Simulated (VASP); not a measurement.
A run of VASP 6.6.1 is set up as follows.

Contents of INCAR:

```
PREC     = Accurate       # precision mode
ENCUT    = 400            # plane-wave cutoff, eV
EDIFF    = 1E-8           # SCF threshold, eV
ISMEAR   = -1             # smearing method
SIGMA    = 0.08           # smearing width, eV
LREAL    = False          # projectors in reciprocal space
LASPH    = True           # aspherical terms in the spheres
NELM     = 120            # most SCF steps
ALGO     = Normal         # electronic algorithm
ISIF     = 2              # what is computed and relaxed
LWAVE    = False          # write WAVECAR
LCHARG   = False          # write CHGCAR
GGA      = PE             # functional
LEFG     = True         
NBANDS   = 13             # bands
GGA_COMPAT= False
```

File KPOINTS:

```
regular mesh
0
Gamma
  13 13 13
```

The input POSCAR:

```
Ru
1.0
    2.4689673597      0.0000000000      0.0000000000
    0.0000000000      2.4689673597      0.0000000000
    0.0000000000      0.0000000000      2.4689673597
Ru
1
Direct
    0.0000000000      0.0000000000      0.0000000000
```

Potentials or basis: VASP PAW PBE potentials, release 64 (Ru_pv).

Launch:

```sh
$ cat potpaw_PBE.64/Ru_pv/POTCAR > POTCAR
$ mpirun -np 1 vasp_std > vasp.out
```

Problem. What does it give for the band gap on the k mesh?

Solution. Zero (band 7 reaches 15.03 eV, above the bottom of band 8 at 10.31 eV).

Problem. Estimate the pressure.

Solution. 12.1 GPa.

Caveat: without QUAD_EFG the Cq values of the log hold for a quadrupole moment of 1 mb, not for the nuclei.

The VASP run behind this took 2.9 s of wall time on one MPI rank of Intel Xeon 6975P-C (Granite Rapids). The host was shared, so the time is rough.
